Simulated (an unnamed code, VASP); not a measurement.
Mg2Ge in VASP and in the unnamed code

File POSCAR:

```
Mg2Ge
1.0
    0.0000000000      3.1194392128      3.1194392128
    3.1194392128      0.0000000000      3.1194392128
    3.1194392128      3.1194392128      0.0000000000
Ge Mg
1 2
Direct
    0.0000000000      0.0000000000      0.0000000000
    0.2500000000      0.2500000000      0.2500000000
    0.7500000000      0.7500000000      0.7500000000
```

INCAR.step1

```
ALGO = Normal ; EDIFF = 1E-5
ENCUT = 520 ; GGA = PE
GGA_COMPAT = F ; ISIF = 2
ISMEAR = -1 ; LASPH = T
LCHARG = F ; LREAL = F
LWAVE = T ; NBANDS = 16
NELM = 120 ; PREC = Accurate
SIGMA = 0.02
```

Contents of INCAR.step2:

```
ALGO = Normal ; EDIFF = 1E-6
ENCUT = 520 ; GGA = PE
GGA_COMPAT = F ; HFSCREEN = 0.2079
ISIF = 2 ; ISMEAR = -1
ISTART = 1 ; LASPH = T
LCHARG = F ; LHFCALC = T
LREAL = F ; LWAVE = F
NBANDS = 16 ; NELM = 120
PREC = Accurate ; PRECFOCK = Normal
SIGMA = 0.02
```

File KPOINTS:

```
k-points
0
Gamma
  6 6 6
```

Input for the unnamed code:

```yaml
crystal:
  lattice:
    - [0.0, 3.1194392128, 3.1194392128]
    - [3.1194392128, 0.0, 3.1194392128]
    - [3.1194392128, 3.1194392128, 0.0]
  atoms:
    - { symbol: Ge, position: [0.0, 0.0, 0.0] }
    - { symbol: Mg, position: [0.25, 0.25, 0.25] }
    - { symbol: Mg, position: [0.75, 0.75, 0.75] }
kpoints:
  mp_grid: { grid: [6, 6, 6] }
  band_path:
    path:
      - [0.0, 0.0, 0.0]
      - [0.5, 0.0, 0.5]
      - [0.625, 0.25, 0.625]
      - [0.375, 0.375, 0.75]
      - [0.5, 0.5, 0.5]
      - [0.5, 0.25, 0.75]
      - [0.0, 0.5, 0.5]
    npoints: 1
hamiltonian:
  xc: hse06
scf:
  occupations: { method: fermi_dirac, width: 0.02 }
  n_extra_bands: 4
output:
  forces: true
  stress: true
  eigenvalues: true
```

Change from the starting cell: hydrostatic strain -2.0%.

Alike in both runs: task single point; functional HSE06; k mesh 6 × 6 × 6; occupations fermi-dirac, width 0.02 eV; no spin polarisation.

```csv
,VASP,unnamed code
version,VASP 6.6.1,unnamed code
potentials or method,"VASP PAW PBE potentials, release 64 (Ge_d, Mg)","plane waves, PAW"
plane-wave cutoff (eV),520,420
valence electrons in the cell,18,34
```

```tsv
	VASP	unnamed code	unnamed code less VASP
pressure (GPa)	4.1	4.2	+0.12
```

The functional is the same, so the differences come from potentials, cutoffs and numerics. VASP's potentials hold 18 valence electrons a cell and the unnamed code's 34, so a difference there can come from the potentials and not from the codes. The unnamed code's warnings: stress exchange threshold loose, stress scf threshold loose.

Time and hardware:

- unnamed code: 27 s of wall time on 1 NVIDIA H100 GPU, with 2 threads of an AMD EPYC 7R13 (Zen 3).

Each run was timed once on a shared host, so it is rough. A time includes anything else that the run computed. The unnamed code was a development build. These times show the scale of the cost.
